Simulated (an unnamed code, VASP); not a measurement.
# Al2Cu: VASP beside the unnamed code

```
CELL_PARAMETERS angstrom
3.75930 0.00000 0.00000
0.00000 3.75930 0.00000
0.00000 0.00000 3.04710
ATOMIC_POSITIONS crystal
Al 0.50000 0.00000 0.50000
Al 0.00000 0.50000 0.50000
Cu 0.00000 0.00000 0.00000
```

Alike in both runs: task single point; functional LDA; k mesh 10 × 10 × 14; occupations gaussian, width 0.15 eV; no spin polarisation.

```csv
,VASP,unnamed code
version,VASP 6.6.1,unnamed code
potentials or method,"VASP PAW LDA potentials, release 64 (Al, Cu), cutoff 520 eV","scalar-relativistic, plane waves, PAW"
valence electrons in the cell,17,25
```

|  | VASP | unnamed code | unnamed code less VASP |
| --- | --- | --- | --- |
| gap on the k mesh at the Fermi level (eV) | none | none | - |
| pressure (GPa) | 10.2 | 9.9 | -0.26 |
| traceless stress, the component that is largest in VASP (GPa) | -8.99 | -9.02 | -0.026 |

LDA's correlation is that of Perdew and Zunger in VASP and of Perdew and Wang (1992) in the unnamed code. A gap of «none» marks a metal or a gap that the smearing closes. VASP's potentials hold 17 valence electrons a cell and the unnamed code's 25, so a difference there can come from the potentials and not from the codes.

How long it took:

|  | VASP | unnamed code |
| --- | --- | --- |
| wall time | not given | 9.8 s |
| run on | 1 core | 2 threads |
| processor | AMD EPYC 9R45 (Zen 5) | Arm Neoverse N1 |
| launch command | `mpirun -np 1 vasp_std > vasp.out` | `dft run input.yaml --threads 2 --pin off --max-ram 4096MiB --backend cpu --events-out ev --progress --plain --runs-dir out` |

Each run was timed once on a host shared with other jobs, which can slow it. A run may also have computed things that aren't shown. The unnamed code was a development build.
